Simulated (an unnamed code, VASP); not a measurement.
## CoSn3 in VASP and in the unnamed code

The input INCAR:

```
ALGO     = Normal         # electronic algorithm
EDIFF    = 1E-6           # SCF threshold, eV
ENCUT    = 520            # plane-wave cutoff, eV
GGA      = PE             # functional
ISIF     = 2              # what is computed and relaxed
ISMEAR   = 0              # smearing method
ISPIN    = 2              # spin polarisation
LASPH    = True           # aspherical terms in the spheres
LCHARG   = True           # write CHGCAR
LELF     = True           # ELF
LMAXMIX  = 4              # l up to which the mixer works
LORBIT   = 11             # projections on sites
LREAL    = False          # projectors in reciprocal space
LVHAR    = True         
LWAVE    = False          # write WAVECAR
MAGMOM   = 0 0 0 3.5      # initial moments
NBANDS   = 38             # bands
NELM     = 150            # most SCF steps
PREC     = Accurate       # precision mode
SIGMA    = 0.1            # smearing width, eV
```

File KPOINTS:

```
k-points
0
Gamma
  10 10 10
```

File POSCAR:

```
CoSn3
1.0
    4.4922809632      0.0000000000      0.0000000000
    0.0000000000      4.4922809632      0.0000000000
    0.0000000000      0.0000000000      4.4922809632
Sn Co
3 1
Direct
    0.0000000000      0.5000000000      0.5000000000
    0.5000000000      0.0000000000      0.5000000000
    0.5000000000      0.5000000000      0.0000000000
    0.0000000000      0.0000000000      0.0000000000
```

Input for the unnamed code:

```yaml
crystal:
  lattice:
    - [4.4922809632, 0.0, 0.0]
    - [0.0, 4.4922809632, 0.0]
    - [0.0, 0.0, 4.4922809632]
  atoms:
    - { symbol: Sn, position: [0.0, 0.5, 0.5] }
    - { symbol: Sn, position: [0.5, 0.0, 0.5] }
    - { symbol: Sn, position: [0.5, 0.5, 0.0] }
    - { symbol: Co, position: [0.0, 0.0, 0.0], spin: 3.5 }
basis:
  ecutwfc: 420
kpoints:
  mp_grid: { grid: [10, 10, 10] }
hamiltonian:
  xc: pbe
scf:
  occupations: { method: gaussian, width: 0.1 }
  lower_state_search: "off"
output:
  forces: true
  stress: true
  eigenvalues: true
  populations: true
magnetization:
  spin_polarized: true
```

Alike in both runs: task single point; functional PBE; k mesh 10 × 10 × 10; occupations gaussian, width 0.1 eV; collinear spin.

```csv
,VASP,unnamed code
version,VASP 6.6.1,unnamed code
potentials or method,"VASP PAW PBE potentials, release 64 (Sn_d, Co)","scalar-relativistic, plane waves, PAW"
plane-wave cutoff (eV),520,420
valence electrons in the cell,51,59
```

VASP gave:

```
gap on the k mesh at the Fermi level (eV)                     : none
pressure (GPa)                                                : -0.1
net moment per atom (μB)                                      : 0.36
size of the moment on the site where the two differ most (μB) : 1.51
```

**Question.** Estimate the unnamed code's values.

**Answer.** gap on the k mesh at the Fermi level (eV): none; pressure (GPa): 0.0; net moment per atom (μB): 0.37; size of the moment on the site where the two differ most (μB): 1.55.

Site moments also hang on the region over which each program counts them. A gap of «none» marks a metal or a gap that the smearing closes. With one functional, cell and mesh, what is left measures potentials, basis and numerics. VASP's potentials hold 51 valence electrons a cell and the unnamed code's 59, so a difference there can come from the potentials and not from the codes.

Cost of the runs:

- unnamed code: 31 s of wall time on 1 thread of an Intel Xeon Platinum 8375C (Ice Lake), started by `dft run input.yaml --threads 1 --pin off --max-ram 2560MiB --backend cpu --events-out ev --progress --plain --runs-dir out`.

Each time is that of a single run on a shared host, so it is rough. A run may also have computed things that aren't shown. The unnamed code was a development build.
